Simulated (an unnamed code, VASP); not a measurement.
P4C: VASP beside the unnamed code

```
CELL_PARAMETERS angstrom
4.49798 0.00000 0.00000
0.00000 4.49798 0.00000
0.00000 0.00000 4.49798
ATOMIC_POSITIONS crystal
P 0.50000 0.00000 0.00000
P 0.00000 0.50000 0.00000
P 0.00000 0.00000 0.50000
P 0.50000 0.50000 0.50000
C 0.00000 0.00000 0.00000
```

Change from the starting cell: species swapped into the Co4N type (Pm-3m, No. 221).

Alike in both runs: task relaxation of cell and atoms; functional PBE; k mesh 4 × 4 × 4; occupations gaussian, width 0.1 eV; collinear spin.

|  | VASP | unnamed code |
| --- | --- | --- |
| version | VASP 6.6.1 | unnamed code |
| potentials or method | VASP PAW PBE potentials, release 64 (P, C), cutoff 600 eV | scalar-relativistic, plane waves, PAW |
| valence electrons in the cell | 24 | 24 |

VASP gave:

```
gap on the k mesh at the Fermi level, each at its own relaxed structure (eV) : none
net moment per atom (μB)                                                     : 0.03
size of the moment on the site where the two differ most (μB)                : 0.02
relaxed volume (Å³/atom)                                                     : 13.01
relaxed length of the cell vector where the two differ most in proportion (Å)              : 4.021
```

Estimate the unnamed code's values.

gap on the k mesh at the Fermi level, each at its own relaxed structure (eV): none; net moment per atom (μB): 0.07; size of the moment on the site where the two differ most (μB): 0.07; relaxed volume (Å³/atom): 13.02; relaxed length of the cell vector where the two differ most in proportion (Å): 4.023.

Site moments also hang on the region over which each program counts them. A gap of «none» marks a metal or a gap that the smearing closes.

Noted on VASP's run: the volume moved by over 15 %.

Time and hardware:

- unnamed code: 24 s of wall time on 1 thread of an Intel Xeon at 2.7 GHz, started by `dft run input.yaml --threads 1 --pin off --max-ram 2560MiB --backend cpu --events-out ev --progress --plain --runs-dir out`.

Each run was timed once on a host shared with other jobs, which can slow it. The unnamed code's time covers its whole relaxation, of 6 steps. The unnamed code was a development build.
